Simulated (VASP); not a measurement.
Runs of VASP 6.6.1 on Pt. The structure is that of space group P6_3/mmc (No. 194), or close to it. The cells are those of the table. This isn't the form of Pt at room conditions, which is fcc.

```tsv
task	level	cell	k mesh	cutoff (eV)	smearing	dipole correction	grid for exact exchange (PRECFOCK)	share of exact exchange	screening parameter	tolerance level	gap on the mesh (eV)	pressure (GPa)
single point	PBEsol-based screened hybrid with 25 % exact exchange	a = 2.761, b = 2.761, c = 4.792 Å, angles 90.0, 90.0, 120.0°, 2 atoms	6 × 6 × 3	520	fermi-dirac 0.05 eV	no	Normal	0.25	0.207 1/Å	-	none	-16.2
single point	HF	a = 2.761, b = 2.761, c = 4.792 Å, angles 90.0, 90.0, 120.0°, 2 atoms	6 × 6 × 3	520	fermi-dirac 0.05 eV	no	Normal	1	-	-	none	-1.8
single point	r2SCAN	a = 2.761, b = 2.761, c = 4.792 Å, angles 90.0, 90.0, 120.0°, 2 atoms	14 × 14 × 7	500	methfessel-paxton 0.1 eV	-	-	-	-	tight	none	(a)
single point	B3LYP	a = 2.768, b = 2.768, c = 4.833 Å, angles 90.0, 90.0, 120.0°, 2 atoms	6 × 6 × 3	520	fermi-dirac 0.05 eV	no	Normal	0.2	-	-	none	1.2
relaxation of cell and atoms	PBEsol-based global hybrid with 25 % exact exchange	relaxed from a = 2.761, b = 2.761, c = 4.792 Å, angles 90.0, 90.0, 120.0°, 2 atoms	6 × 6 × 3	500	fermi-dirac 0.05 eV	no	Normal	0.25	-	-	none	0.0
```

Alike in all rows: potentials or basis VASP PAW PBE potentials, release 64 (Pt); no spin polarisation.

Task: Estimate the missing entries.

Result: (a) -6.1.

Caveats: some runs use coarse meshes; the PAW data sets were made with another functional, which shifts forces and pressure a little; spin-orbit coupling is left out, which moves the levels of the heavy elements; the cell stands under tension (at least some runs).

A k mesh can miss the band edges, and the runs leave out spin-orbit coupling on Pt.

A gap of «none» marks levels without a gap at the run's occupations.

Time and hardware: 5 timed runs behind this (inputs of 2 atoms) took 2.7 to 14 min of wall time each (median 9.3 min), on 1 to 8 MPI ranks of Intel Xeon 6975P-C (Granite Rapids) or Intel Xeon Platinum 8259CL (Skylake/Cascade Lake). Among them: r2SCAN single point, 2.7 min on one MPI rank; B3LYP single point, 7.2 min on one MPI rank; HF single point, 14 min on one MPI rank. Launch command of the longest: `mpirun -np 1 vasp_std > vasp.out`. This isn't a like-for-like benchmark. The hosts were shared with other jobs, which can slow a run.
